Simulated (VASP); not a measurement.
# PaSi2 (I4_1/amd) in VASP: single point with PBE

Aim: the single point of PaSi2 with PBE.

Everything below comes from runs of VASP 6.6.1. Logs are shortened: lines on timing, memory, paths and dates and some standing lists are left out, and cuts for length are marked.

## 1. The cell of the first run

The structure is tetragonal, space group I4_1/amd (No. 141). Conventional cell: a = 4.147 Å, b = 4.147 Å, c = 14.418 Å, α = 90.00°, β = 90.00°, γ = 90.00°. Pa (site symmetry -4m2) has 12 Si at 3.17 Å and 8 Pa at 4.15 to 4.16 Å within 4.2 Å. Si (site symmetry 2mm) has 3 Si at 2.39 to 2.41 Å and 6 Pa at 3.17 Å within 3.2 Å.

## 2. Single point, PBE, collinear spin

File INCAR:

```
PREC = Accurate ; ENCUT = 520
EDIFF = 1E-6 ; ISMEAR = 0
SIGMA = 0.05 ; LREAL = False
LASPH = True ; NELM = 150
ALGO = Normal ; ISIF = 2
LWAVE = False ; LCHARG = False
ISPIN = 2 ; MAGMOM = 2 2 0 0 0 0
LORBIT = 11 ; LMAXMIX = 6
GGA = PE ; NBANDS = 34
```

File KPOINTS:

```
regular mesh
0
Gamma
  6 6 6
```

File POSCAR:

```
PaSi2
1.0
   -2.0734091098      2.0734091098      7.2091922175
    2.0734091098     -2.0734091098      7.2091922175
    2.0734091098      2.0734091098     -7.2091922175
Pa Si
2 4
Direct
    0.0000000000      0.0000000000      0.0000000000
    0.7500000000      0.2500000000      0.5000000000
    0.4165000000      0.4165000000      0.0000000000
    0.1665000000      0.6665000000      0.5000000000
    0.3335000000      0.8335000000      0.5000000000
    0.5835000000      0.5835000000      0.0000000000
```

Potentials or basis: VASP PAW PBE potentials, release 64 (Pa, Si).

Started as:

```console
> cat potpaw_PBE.64/Pa/POTCAR potpaw_PBE.64/Si/POTCAR > POTCAR
> mpirun -np 1 vasp_std > vasp.out
```

OUTCAR:

```text
PREC = Accurate
   ENCUT = 520
   EDIFF = 1E-6
   ISMEAR = 0
   LREAL = False
   LASPH = True
   NELM = 150
   ISIF = 2
   ISPIN = 2
   LORBIT = 11
   GGA = PE

 ion  position               nearest neighbor table
   1  0.000  0.000  0.000-   6 3.17   3 3.17   6 3.17   3 3.17   3 3.17   6 3.17   6 3.17   3 3.17
                             5 3.17   4 3.17   5 3.17   4 3.17
   2  0.750  0.250  0.500-   5 3.17   4 3.17   5 3.17   4 3.17   4 3.17   5 3.17   5 3.17   4 3.17
                             6 3.17   3 3.17   3 3.17   6 3.17
   3  0.416  0.416  0.000-   5 2.39   5 2.39   6 2.41   1 3.17   1 3.17   1 3.17   1 3.17   2 3.17
                             2 3.17
   4  0.166  0.666  0.500-   6 2.39   6 2.39   5 2.41   2 3.17   2 3.17   2 3.17   2 3.17   1 3.17
                             1 3.17
   5  0.334  0.834  0.500-   3 2.39   3 2.39   4 2.41   2 3.17   2 3.17   2 3.17   2 3.17   1 3.17
                             1 3.17
   6  0.584  0.584  0.000-   4 2.39   4 2.39   3 2.41   1 3.17   1 3.17   1 3.17   1 3.17   2 3.17
                             2 3.17

  LATTYP: Found a body centered tetragonal cell.
 ALAT       =     4.1468182196
 C/A-ratio  =     3.4769752787

  Lattice vectors:

 A1 = (  -2.0734091098,   2.0734091098,   7.2091922175)
 A2 = (   2.0734091098,  -2.0734091098,   7.2091922175)
 A3 = (   2.0734091098,   2.0734091098,  -7.2091922175)

Analysis of symmetry for initial positions (statically):
=====================================================================
 Subroutine PRICEL returns:
 Original cell was already a primitive cell.

 Routine SETGRP: Setting up the symmetry group for a
 body centered tetragonal supercell.

 Subroutine GETGRP returns: Found 16 space group operations
 (whereof  8 operations were pure point group operations)
 out of a pool of 16 trial point group operations.

The static configuration has the point symmetry D_2d.
 The point group associated with its full space group is D_4h.

Analysis of symmetry for dynamics (positions and initial velocities):
=====================================================================
 Subroutine PRICEL returns:
 Original cell was already a primitive cell.

 Routine SETGRP: Setting up the symmetry group for a
 body centered tetragonal supercell.

 Subroutine GETGRP returns: Found 16 space group operations
 (whereof  8 operations were pure point group operations)
 out of a pool of 16 trial point group operations.

The dynamic configuration has the point symmetry D_2d.
 The point group associated with its full space group is D_4h.

Analysis of structural, dynamic, and magnetic symmetry:
[... 162 lines left out ...]
  ---------------------------------------------------
  ext. energy  EPLUGINS =         0.00000000
  ---------------------------------------------------
  free energy    TOTEN  =       -43.23197436 eV

  energy without entropy =      -43.22422237  energy(sigma->0) =      -43.22809837

 E-fermi :   9.6312     XC(G=0): -10.9368

 val. band max:        9.6287762495   @ k =   0.1667   0.1667  -0.0000
 cond. band min:       9.6429152684   @ k =   0.0000   0.0000   0.0000
 fundamental gap:      0.0141390188
 Fermi energy:         9.6312123122

 spin component 1

 k-point     1 :       0.0000    0.0000    0.0000
  band No.  band energies     occupation
      1     -32.6470      1.00000
      2     -32.6308      1.00000
      3      -9.4425      1.00000
      4      -8.9644      1.00000
      5      -8.9644      1.00000
      6      -8.9507      1.00000
[... 853 lines left out ...]
     32      11.0530      0.00000
     33      11.0916      0.00000

 [... further k-points ...]

 spin component 2

 k-point     1 :       0.0000    0.0000    0.0000
  band No.  band energies     occupation
      1     -32.6468      1.00000
      2     -32.6306      1.00000
      3      -9.4424      1.00000
      4      -8.9642      1.00000
      5      -8.9642      1.00000
      6      -8.9506      1.00000
[... 853 lines left out ...]
     32      11.0531      0.00000
     33      11.0917      0.00000

 [... further k-points ...]

 [bands above 33 left out]

------------------------ aborting loop because EDIFF is reached ----------------------------------------

  FORCE on cell =-STRESS in cart. coord.  units (eV):
  Direction    XX          YY          ZZ          XY          YZ          ZX
  --------------------------------------------------------------------------------------
  -------------------------------------------------------------------------------------
  Total       -8.8977768     -8.8977768     -6.9942748      0.0000000      0.0000000      0.0000000
  in kB     -114.9940816   -114.9940816    -90.3933893      0.0000000      0.0000000      0.0000000
  external PRESSURE =    -106.7938508 kB  Pullay stress =       0.0000000 kB

 VOLUME and BASIS-vectors are now :
 -----------------------------------------------------------------------------
  energy-cutoff  :      520.00
  volume of cell :      123.97
      direct lattice vectors                 reciprocal lattice vectors
    -2.073409110  2.073409110  7.209192218     0.000000000  0.241148743  0.069355898
     2.073409110 -2.073409110  7.209192218     0.241148743  0.000000000  0.069355898
     2.073409110  2.073409110 -7.209192218     0.241148743  0.241148743  0.000000000

 POSITION                                       TOTAL-FORCE (eV/Angst)
 -----------------------------------------------------------------------------------
      0.00000      0.00000      0.00000         0.000000      0.000000      0.000000
      0.00000      2.07341      3.60460         0.000000      0.000000      0.000000
      0.00000      0.00000      6.00526         0.000000     -0.000000      0.037222
      2.07341      0.00000      2.40066        -0.000000      0.000000      0.037222
      2.07341      0.00000      4.80853        -0.000000      0.000000     -0.037222
      0.00000      0.00000      8.41313         0.000000     -0.000000     -0.037222
 -----------------------------------------------------------------------------------
    total drift:                               -0.000000     -0.000000      0.000000

  FREE ENERGIE OF THE ION-ELECTRON SYSTEM (eV)
  ---------------------------------------------------
  free  energy   TOTEN  =       -43.2319743571 eV

  energy  without entropy=      -43.2242223750  energy(sigma->0) =      -43.22809837

 total charge

# of ion       s       p       d       f       tot
--------------------------------------------------
    1        2.120   5.861   1.105   1.345  10.431
    2        2.120   5.861   1.105   1.345  10.431
    3        0.750   0.885   0.000   0.000   1.635
    4        0.750   0.885   0.000   0.000   1.635
    5        0.750   0.885   0.000   0.000   1.635
    6        0.750   0.885   0.000   0.000   1.635
--------------------------------------------------
tot          7.241  15.262   2.209   2.690  27.403

 magnetization (x)

# of ion       s       p       d       f       tot
--------------------------------------------------
    1        0.000   0.000   0.000   0.000   0.000
    2        0.000   0.000   0.000   0.000   0.000
    3       -0.000  -0.000   0.000   0.000  -0.000
    4       -0.000  -0.000   0.000   0.000  -0.000
    5       -0.000  -0.000   0.000   0.000  -0.000
    6       -0.000  -0.000   0.000   0.000  -0.000
--------------------------------------------------
tot          0.000  -0.000   0.000   0.000   0.000
```

OSZICAR:

```text
N       E                     dE             d eps       ncg     rms          rms(c)
DAV:   1     0.384075642103E+03    0.38408E+03   -0.16231E+04  4080   0.119E+03
DAV:   2     0.188169744611E+02   -0.36526E+03   -0.34919E+03  4610   0.299E+02
DAV:   3    -0.372421433962E+02   -0.56059E+02   -0.51863E+02  5398   0.109E+02
DAV:   4    -0.429418964138E+02   -0.56998E+01   -0.55582E+01  7664   0.356E+01
DAV:   5    -0.431176815063E+02   -0.17579E+00   -0.17502E+00  6528   0.620E+00    0.408E+01
DAV:   6    -0.432042618144E+02   -0.86580E-01   -0.27064E+00  6696   0.736E+00    0.240E+01
DAV:   7    -0.437595933484E+02   -0.55533E+00   -0.56105E+00  6472   0.125E+01    0.982E+00
DAV:   8    -0.432011144818E+02    0.55848E+00   -0.28850E+00  5938   0.769E+00    0.173E+00
DAV:   9    -0.432271325137E+02   -0.26018E-01   -0.23294E-01  6938   0.190E+00    0.279E+00
DAV:  10    -0.432285186749E+02   -0.13862E-02   -0.10458E-02  6620   0.478E-01    0.249E+00
DAV:  11    -0.432299867937E+02   -0.14681E-02   -0.24965E-03  6984   0.226E-01    0.190E+00
DAV:  12    -0.432314526956E+02   -0.14659E-02   -0.46336E-03  6954   0.272E-01    0.909E-01
DAV:  13    -0.432320456395E+02   -0.59294E-03   -0.26114E-03  7284   0.207E-01    0.212E-01
DAV:  14    -0.432319532311E+02    0.92408E-04   -0.51700E-04  6508   0.131E-01    0.161E-01
DAV:  15    -0.432319652393E+02   -0.12008E-04   -0.87171E-05  6868   0.464E-02    0.104E-01
DAV:  16    -0.432319729966E+02   -0.77573E-05   -0.16533E-05  7306   0.181E-02    0.628E-02
DAV:  17    -0.432319744520E+02   -0.14554E-05   -0.81058E-06  4938   0.143E-02    0.179E-02
DAV:  18    -0.432319743571E+02    0.94884E-07   -0.54974E-07  2346   0.489E-03
   1 F= -.43231974E+02 E0= -.43228098E+02  d E =-.775198E-02  mag=     0.0001
```

It took 6.5 min on 1 thread of Intel Xeon 6975P-C (Granite Rapids), shared host; peak memory 0.75 GiB.

Results:

```yaml
Free_energy: -43.2320 eV
Pressure: -10.7 GPa
Largest_force: 0.037 eV/Å
Band_gap_on_the_k_mesh: zero (filled and empty bands overlap)
Net_moment: 0.00 μB per cell
Valence_electrons_inside_the_program's_atomic_spheres: Pa 10.43; Si 1.64
```

Forces in eV/Å, atoms in the order of the input:
```
Pa   0.000  0.000  0.000
Pa   0.000  0.000  0.000
Si   0.000  0.000  0.037
Si   0.000  0.000  0.037
Si   0.000  0.000 -0.037
Si   0.000  0.000 -0.037
```

Caveat: the cell stands under tension; spin-orbit coupling is left out, which moves the levels of the heavy elements.
